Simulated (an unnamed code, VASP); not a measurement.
## One calculation of Si2Mo, two programs

```
CELL_PARAMETERS angstrom
-1.58322 1.58322 3.84780
1.58322 -1.58322 3.84780
1.58322 1.58322 -3.84780
ATOMIC_POSITIONS crystal
Si 0.33482 0.33482 0.00000
Si 0.66518 0.66518 0.00000
Mo 0.00000 0.00000 0.00000
```

Alike in both runs: task relaxation of cell and atoms; functional r2SCAN; k mesh 8 × 8 × 8; occupations gaussian, width 0.1 eV; no spin polarisation.

|  | VASP | unnamed code |
| --- | --- | --- |
| version | VASP 6.6.1 | unnamed code |
| potentials or method | VASP PAW PBE potentials, release 64 (Si, Mo_sv) | scalar-relativistic, plane waves, PAW |
| plane-wave cutoff (eV) | 600 | 500 |
| valence electrons in the cell | 22 | 22 |

```tsv
	VASP	unnamed code	unnamed code less VASP
gap on the k mesh at the Fermi level, each at its own relaxed structure (eV)	none	none	-
relaxed volume (Å³/atom)	13.37	13.36	-0.011
relaxed length of the cell vector where the two differ most in proportion (Å)	4.517	4.518	+0.0003
```

VASP's potentials were made for PBE, not for r2SCAN. A gap of «none» marks a metal or a gap that the smearing closes.

Time and hardware:

- unnamed code: 30 s of wall time on 1 thread of an Intel Xeon at 2.7 GHz, started by `dft run input.yaml --threads 1 --pin off --max-ram 2560MiB --backend cpu --events-out ev --progress --plain --runs-dir out`.

Each time is that of a single run on a shared host, so it is rough. The unnamed code's time covers its whole relaxation, of 4 steps. The unnamed code was a development build.
